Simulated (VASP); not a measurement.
Here is a VASP 6.6.1 calculation.

The input INCAR:

```
PREC = Accurate ; ENCUT = 500
EDIFF = 1E-6 ; ISMEAR = 0
SIGMA = 0.03 ; LREAL = False
LASPH = True ; NELM = 120
ALGO = Normal ; ISIF = 2
LWAVE = False ; LCHARG = True
GGA = PS ; LELF = True
LVHAR = True ; NBANDS = 29
GGA_COMPAT = False
```

The input KPOINTS:

```
Automatic mesh
0
Gamma
  10 10 10
```

POSCAR

```
Al2Ru
1.0
    0.0000000000      3.9876480406      4.3850793487
    2.3505690924      0.0000000000      4.3850793487
    2.3505690924      3.9876480406      0.0000000000
Al Ru
4 2
Direct
    0.0773594553      0.4318934058      0.0805368919
    0.4102102470      0.0805368919      0.4318934058
    0.1694631081      0.8397897530      0.1726405447
    0.8181065942      0.1726405447      0.8397897530
    0.7533183789      0.7466816211      0.7466816211
    0.5033183789      0.4966816211      0.4966816211
```

Potentials or basis: VASP PAW PBE potentials, release 64 (Al, Ru_pv).

The run is started by

```console
$ cat potpaw_PBE.64/Al/POTCAR potpaw_PBE.64/Ru_pv/POTCAR > POTCAR
$ mpirun -np 1 vasp_std > vasp.out
```

(1) Estimate the pressure.

(2) Estimate the largest force.

Results:

(1) 0.2 GPa.

(2) 0.104 eV/Å.

Caveat: the cell differs from its parent crystal (atoms displaced along a vibrational mode); the PAW data sets were made with another functional, which shifts forces and pressure a little.

The PBEsol single point behind this (6 atoms in its input) took 7.5 min of wall time on one MPI rank of virtual AMD Turin. The host was shared with other jobs, which can slow a run.
